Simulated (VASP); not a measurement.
A run of VASP 6.6.1:

The input INCAR:

```
PREC = Accurate
ENCUT = 400
EDIFF = 1E-6
ISMEAR = 0
SIGMA = 0.05
LREAL = False
LASPH = True
NELM = 120
ALGO = Normal
ISIF = 2
LWAVE = False
LCHARG = False
LDIPOL = True
IDIPOL = 3
DIPOL = 0.5 0.5 0.500
GGA = PE
IVDW = 12
NBANDS = 21
GGA_COMPAT = False
NELMDL = -8
```

Contents of KPOINTS:

```
regular mesh
0
Gamma
  12 12 1
```

File POSCAR:

```
PbIBr
1.0
    4.3301734497      0.0000000000      0.0000000000
   -2.1650867249      3.7500402103      0.0000000000
    0.0000000000      0.0000000000     23.3474009552
Pb Br I
1 1 1
Direct
    0.0000000000      0.0000000000      0.5039549606
    0.3333333333      0.6666666667      0.5816043956
    0.3333333333      0.6666666667      0.4144406438
```

Potentials or basis: VASP PAW PBE potentials, release 64 (Pb_d, Br, I).

Launch:

```console
$ cat potpaw_PBE.64/Pb_d/POTCAR potpaw_PBE.64/Br/POTCAR potpaw_PBE.64/I/POTCAR > POTCAR
$ mpirun -np 1 vasp_std > vasp.out
```

Hardware: 1 thread of Intel Xeon 8481C, with other jobs on the host.

Task: Estimate the wall time of this run.

Result: Wall time 3.2 min on 1 thread of Intel Xeon 8481C (shared host), peak memory 0.39 GiB. Counts: scf iterations 24, k points 19.
